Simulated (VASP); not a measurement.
Input of a VASP 6.6.1 run:

The input INCAR:

```
SYSTEM = C
PREC     = Accurate       ! precision mode
ENCUT    = 520            ! plane-wave cutoff, eV
EDIFF    = 1E-6           ! SCF threshold, eV
ISMEAR   = -4             ! smearing method
SIGMA    = 0.1            ! smearing width, eV
LREAL    = .FALSE.        ! projectors in reciprocal space
LASPH    = .TRUE.         ! aspherical terms in the spheres
NELM     = 120            ! most SCF steps
ALGO     = Normal         ! electronic algorithm
ISIF     = 2              ! what is computed and relaxed
LWAVE    = .FALSE.        ! write WAVECAR
LCHARG   = .TRUE.         ! write CHGCAR
LDIPOL   = .TRUE.       
IDIPOL   = 3            
DIPOL    = 0.5 0.5 0.500
GGA      = PE             ! functional
IVDW     = 12             ! dispersion correction
LELF     = .TRUE.         ! ELF
LVHAR    = .TRUE.       
LVACPOTAV= .TRUE.       
NBANDS   = 11             ! bands
GGA_COMPAT= .FALSE.      
NELMDL   = -8
```

The input KPOINTS:

```
Automatic mesh
0
G
  21 21 1
  0 0 0
```

File POSCAR:

```
C
1.0
    2.4657189577      0.0000000000      0.0000000000
   -1.2328594788      2.1353752560      0.0000000000
    0.0000000000      0.0000000000     28.0000000000
C
2
Direct
    0.3333333333      0.6666666667      0.5000000000
    0.6666666667      0.3333333333      0.5000000000
```

Potentials or basis: VASP PAW PBE potentials, release 64 (C).

Run with:

```console
$ cat potpaw_PBE.64/C/POTCAR > POTCAR
$ mpirun -np 1 vasp_std > vasp.out
```

Predict the band gap on the k mesh.

zero (filled and empty bands touch).

Predict the dispersion energy per atom.

-0.089 eV.

The PBE+D3(BJ) single point behind this (2 atoms in its input) took 2.7 min of wall time on one MPI rank of Intel Xeon 8481C. The host was shared with other jobs.
